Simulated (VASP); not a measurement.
# MgB2 (P6/mmm) in VASP: single point with PBE

Aim: the single point of MgB2 with PBE.

Everything below comes from runs of VASP 6.6.1. Logs are shortened: lines on timing, memory, paths and dates and some standing lists are left out, and cuts for length are marked.

## Step 1: The cell of the first run

The structure is hexagonal, space group P6/mmm (No. 191). Conventional cell: a = 3.073 Å, b = 3.073 Å, c = 3.533 Å, α = 90.00°, β = 90.00°, γ = 120.00°. Mg (site symmetry 6/mmm) has 12 B at 2.50 Å and 6 Mg at 3.07 Å within 3.3 Å. Within 2.4 Å of B (site symmetry -6m2) lie 3 B at 1.77 Å.

## Step 2: Single point, PBE

The input, INCAR:

```
SYSTEM = MgB2
ALGO = Normal
EDIFF = 1E-6
ENCUT = 600
GGA = PE
GGA_COMPAT = .FALSE.
ISIF = 2
ISMEAR = 0
LASPH = .TRUE.
LCHARG = .TRUE.
LELF = .TRUE.
LREAL = .FALSE.
LVHAR = .TRUE.
LWAVE = .FALSE.
NBANDS = 11
NELM = 120
PREC = Accurate
SIGMA = 0.1
```

The input, KPOINTS:

```
k-points
0
G
  15 15 12
  0 0 0
```

The input, POSCAR:

```
MgB2
1.0
    3.0728412464      0.0000000000      0.0000000000
   -1.5364206232      2.6611585812      0.0000000000
    0.0000000000      0.0000000000      3.5330400529
Mg B
1 2
Direct
    0.0000000000      0.0000000000      0.0000000000
    0.3333333333      0.6666666667      0.5000000000
    0.6666666667      0.3333333333      0.5000000000
```

Potentials or basis: VASP PAW PBE potentials, release 64 (Mg, B).

Run with:

```sh
$ cat potpaw_PBE.64/Mg/POTCAR potpaw_PBE.64/B/POTCAR > POTCAR
$ mpirun -np 1 vasp_std > vasp.out
```

OUTCAR:

```text
SYSTEM = MgB2
   EDIFF = 1E-6
   ENCUT = 600
   GGA = PE
   ISIF = 2
   ISMEAR = 0
   LASPH = .TRUE.
   LREAL = .FALSE.
   NELM = 120
   PREC = Accurate

 ion  position               nearest neighbor table
   1  0.000  0.000  0.000-   2 2.50   3 2.50   2 2.50   3 2.50   3 2.50   3 2.50   2 2.50   2 2.50
                             3 2.50   3 2.50   2 2.50   2 2.50
   2  0.333  0.667  0.500-   3 1.77   3 1.77   3 1.77   1 2.50   1 2.50   1 2.50   1 2.50   1 2.50
                             1 2.50
   3  0.667  0.333  0.500-   2 1.77   2 1.77   2 1.77   1 2.50   1 2.50   1 2.50   1 2.50   1 2.50
                             1 2.50

  LATTYP: Found a hexagonal cell.
 ALAT       =     3.0728412464
 C/A-ratio  =     1.1497632873

  Lattice vectors:

 A1 = (   3.0728412464,   0.0000000000,   0.0000000000)
 A2 = (  -1.5364206232,   2.6611585812,   0.0000000000)
 A3 = (   0.0000000000,   0.0000000000,   3.5330400529)

Analysis of symmetry for initial positions (statically):
=====================================================================
 Subroutine PRICEL returns:
 Original cell was already a primitive cell.

 Routine SETGRP: Setting up the symmetry group for a
 hexagonal supercell.

 Subroutine GETGRP returns: Found 24 space group operations
 (whereof 24 operations were pure point group operations)
 out of a pool of 24 trial point group operations.

The static configuration has the point symmetry D_6h.

Analysis of symmetry for dynamics (positions and initial velocities):
=====================================================================
 Subroutine PRICEL returns:
 Original cell was already a primitive cell.

 Routine SETGRP: Setting up the symmetry group for a
 hexagonal supercell.

 Subroutine GETGRP returns: Found 24 space group operations
 (whereof 24 operations were pure point group operations)
 out of a pool of 24 trial point group operations.

The dynamic configuration has the point symmetry D_6h.

 Subroutine INISYM returns: Found 24 space group operations
 (whereof 24 operations are pure point group operations),
 and found     1 'primitive' translations

----------------------------------------------------------------------------------------

                                     Primitive cell

  volume of cell :      28.8908

  direct lattice vectors                    reciprocal lattice vectors
     3.072841246  0.000000000  0.000000000     0.325431716  0.187888089  0.000000000
    -1.536420623  2.661158581  0.000000000     0.000000000  0.375776178  0.000000000
     0.000000000  0.000000000  3.533040053     0.000000000  0.000000000  0.283042362

  length of vectors
     3.072841246  3.072841246  3.533040053     0.375776178  0.375776178  0.283042362

  position of ions in fractional coordinates (direct lattice)
     0.000000000  0.000000000  0.000000000
     0.333333333  0.666666667  0.500000000
     0.666666667  0.333333333  0.500000000

  ion indices of the primitive-cell ions
   primitive index   ion index
                 1           1
                 2           2
                 3           3

----------------------------------------------------------------------------------------

 KPOINTS: k-points

Automatic generation of k-mesh.
 Grid dimensions read from file:
 generate k-points for:   15   15   12

 Generating k-lattice:

  Cartesian coordinates                     Fractional coordinates (reciprocal lattice)
     0.021695448  0.012525873  0.000000000     0.066666667  0.000000000  0.000000000
     0.000000000  0.025051745  0.000000000     0.000000000  0.066666667  0.000000000
     0.000000000  0.000000000  0.023586863     0.000000000  0.000000000  0.083333333

  Length of vectors
     0.025051745  0.025051745  0.023586863

  Shift w.r.t. Gamma in fractional coordinates (k-lattice)
     0.000000000  0.000000000  0.000000000

 Subroutine IBZKPT returns following result:
 ===========================================

 Found    189 irreducible k-points:

 Following reciprocal coordinates:
            Coordinates               Weight
  0.000000  0.000000  0.000000      1.000000
  0.066667  0.000000  0.000000      6.000000
  0.133333  0.000000  0.000000      6.000000
  0.200000  0.000000  0.000000      6.000000
  0.266667  0.000000  0.000000      6.000000
  0.333333  0.000000  0.000000      6.000000
[... 16 lines left out ...]
  0.333333  0.200000  0.000000     12.000000
  0.400000  0.200000  0.000000      6.000000
 [... further k-points ...]
   k-points           NKPTS =    189   k-points in BZ     NKDIM =    189   number of bands    NBANDS=     11
   number of dos      NEDOS =    301   number of ions     NIONS =      3
   total plane-waves  NPLWV =  21952
   dimension x,y,z NGX =    28 NGY =   28 NGZ =   28
   dimension x,y,z NGXF=    56 NGYF=   56 NGZF=   56
   ions per type =               1   2
   NGX,Y,Z   is equivalent  to a cutoff of  15.15, 15.15, 13.18 a.u.
   NGXF,Y,Z  is equivalent  to a cutoff of  30.30, 30.30, 26.35 a.u.
 SYSTEM =  MgB2
   PREC   = accura    normal or accurate (medium, high low for compatibility)
   ISTART =      0    job   : 0-new  1-cont  2-samecut
   ICHARG =      2    charge: 1-file 2-atom 10-const
   ISPIN  =      1    spin polarized calculation?
   LNONCOLLINEAR =      F non collinear calculations
   LSORBIT =      F    spin-orbit coupling
   LASPH  =      T    aspherical Exc in radial PAW
   ENCUT  =  600.0 eV  44.10 Ry    6.64 a.u.   6.14  6.14  7.06*2*pi/ulx,y,z
   NELM   =    120;   NELMIN=  2; NELMDL= -5     # of ELM steps
   EDIFF  = 0.1E-05   stopping-criterion for ELM
   LREAL  =      F    real-space projection
   EDIFFG = 0.1E-04   stopping-criterion for IOM
   NSW    =      0    number of steps for IOM
   IBRION =     -1    ionic relax: 0-MD 1-quasi-New 2-CG
   NFREE  =      0    steps in history (QN), initial steepest desc. (CG)
   ISIF   =      2    stress and relaxation
   ISYM   =      2    0-nonsym 1-usesym 2-fastsym
   POTIM  = 0.5000    time-step for ionic-motion
   TEBEG  =    0.0;   TEEND  =   0.0 temperature during run
   PSTRESS=    0.0 pullay stress
   NELECT =       8.0000    total number of electrons
   NUPDOWN=      -1.0000    fix difference up-down
   EMIN   =  10.00;   EMAX   =-10.00  energy-range for DOS
   EFERMI =   0.00;   METHOD = LEGACY
   ISMEAR =     0;   SIGMA  =   0.10  broadening in eV -4-tet -1-fermi 0-gaus
   EFERMI_NEDOS =   21; number of points for ismear=-14 and -15
   IALGO  =     38    algorithm
   IMIX   =      4    mixing-type and parameters
     AMIX     =   0.40;   BMIX     =  1.00
     AMIX_MAG =   1.60;   BMIX_MAG =  1.00
  volume/ion in A,a.u.               =       9.63        64.99
  Fermi-wavevector in a.u.,A,eV,Ry     =   1.067051  2.016433 15.491552  1.138597
  Thomas-Fermi vector in A             =   2.202655
   LORBIT       =      0    0 simple, 1 ext, 2 COOP (PROOUT), +10 PAW based schemes
   GGA     = PE    functional components
   LHFCALC =     F    Hartree Fock is set to
   AEXX    =    0.0000 exact exchange contribution
   IVDW    =     0    specifies the selected vdW correction
   LEPSILON=     F    determine dielectric tensor
   LRPA    =     F    only Hartree local field effects (RPA)
 non-spin polarized calculation
 Gauss-broadening in eV      SIGMA  =   0.10
  energy-cutoff  :      600.00
  volume of cell :       28.89
 maximum number of plane-waves:       976
 NGX is ok and might be reduce to    28

 number of electron       8.0000000 magnetization

 Free energy of the ion-electron system (eV)
  ---------------------------------------------------
  ext. energy  EPLUGINS =         0.00000000
  ---------------------------------------------------
  free energy    TOTEN  =       -15.32711292 eV

  energy without entropy =      -15.32340760  energy(sigma->0) =      -15.32526026

 E-fermi :   5.2898     XC(G=0): -10.9285

 val. band max:        5.2814045840   @ k =   0.0667   0.0667   0.2500
 cond. band min:       5.2903341375   @ k =   0.0667   0.0000   0.0000
 fundamental gap:      0.0089295535
 Fermi energy:         5.2897974017

 k-point     1 :       0.0000    0.0000    0.0000
  band No.  band energies     occupation
      1      -7.1503      2.00000
      2       2.2858      2.00000
      3       5.6935      0.00000
      4       5.6935      0.00000
      5       6.8568      0.00000
      6      11.6881      0.00000
      7      11.6881      0.00000
      8      13.5393      0.00000
      9      15.3151      0.00000
     10      18.0919      0.00000
     11      21.4654      0.00000

 k-point     2 :       0.0667    0.0000    0.0000
  band No.  band energies     occupation
      1      -7.0726      2.00000
      2       2.3619      2.00000
      3       5.2903      0.99394
      4       5.5044      0.00241
      5       6.9266      0.00000
      6      11.6409      0.00000
      7      12.0346      0.00000
      8      13.7048      0.00000
      9      15.0326      0.00000
     10      18.4874      0.00000
     11      21.0719      0.00000

 k-point     3 :       0.1333    0.0000    0.0000
  band No.  band energies     occupation
      1      -6.8401      2.00000
      2       2.5892      2.00000
      3       4.2767      2.00000
      4       5.0473      1.99940
      5       7.1429      0.00000
      6      11.3955      0.00000
      7      12.9595      0.00000
      8      14.1711      0.00000
      9      14.2483      0.00000
     10      19.5291      0.00000
     11      20.2784      0.00000
[... 267 lines left out ...]
 k-point    23 :       0.3333    0.2000    0.0000
  band No.  band energies     occupation
      1      -3.4936      2.00000
      2      -1.2835      2.00000
      3       0.9841      2.00000
      4       5.6525      0.00000
      5       8.4887      0.00000
      6      10.3138      0.00000
      7      11.7200      0.00000
      8      13.4667      0.00000
      9      14.9708      0.00000
     10      17.1470      0.00000
     11      18.1419      0.00000

 k-point    24 :       0.4000    0.2000    0.0000
  band No.  band energies     occupation
      1      -2.7775      2.00000
      2      -2.0960      2.00000
      3       0.8899      2.00000
      4       6.0496      0.00000
      5       8.0084      0.00000
      6      10.8817      0.00000
      7      11.2426      0.00000
      8      13.3913      0.00000
      9      14.8202      0.00000
     10      17.1495      0.00000
     11      19.1364      0.00000

 [... further k-points ...]

------------------------ aborting loop because EDIFF is reached ----------------------------------------

  FORCE on cell =-STRESS in cart. coord.  units (eV):
  Direction    XX          YY          ZZ          XY          YZ          ZX
  --------------------------------------------------------------------------------------
  -------------------------------------------------------------------------------------
  Total       -0.0396655     -0.0396655     -0.0850267     -0.0000000      0.0000000      0.0000000
  in kB       -2.1997015     -2.1997015     -4.7152713     -0.0000000      0.0000000      0.0000000
  external PRESSURE =      -3.0382248 kB  Pullay stress =       0.0000000 kB

 VOLUME and BASIS-vectors are now :
 -----------------------------------------------------------------------------
  energy-cutoff  :      600.00
  volume of cell :       28.89
      direct lattice vectors                 reciprocal lattice vectors
     3.072841246  0.000000000  0.000000000     0.325431716  0.187888089  0.000000000
    -1.536420623  2.661158581  0.000000000     0.000000000  0.375776178  0.000000000
     0.000000000  0.000000000  3.533040053     0.000000000  0.000000000  0.283042362

 POSITION                                       TOTAL-FORCE (eV/Angst)
 -----------------------------------------------------------------------------------
      0.00000      0.00000      0.00000         0.000000     -0.000000     -0.000000
     -0.00000      1.77411      1.76652         0.000000     -0.000000      0.000000
      1.53642      0.88705      1.76652        -0.000000      0.000000     -0.000000
 -----------------------------------------------------------------------------------
    total drift:                                0.000000      0.000000     -0.000000

  FREE ENERGIE OF THE ION-ELECTRON SYSTEM (eV)
  ---------------------------------------------------
  free  energy   TOTEN  =       -15.3271129199 eV

  energy  without entropy=      -15.3234075978  energy(sigma->0) =      -15.32526026
```

Wall time 42 s (1 thread of Intel Xeon 8481C, shared host); peak memory 0.22 GiB.

What came out:

- Free energy: -15.3271 eV
- Pressure: -0.3 GPa
- Band gap on the k mesh: zero (bands 4 and 5 overlap by 3.77 eV)
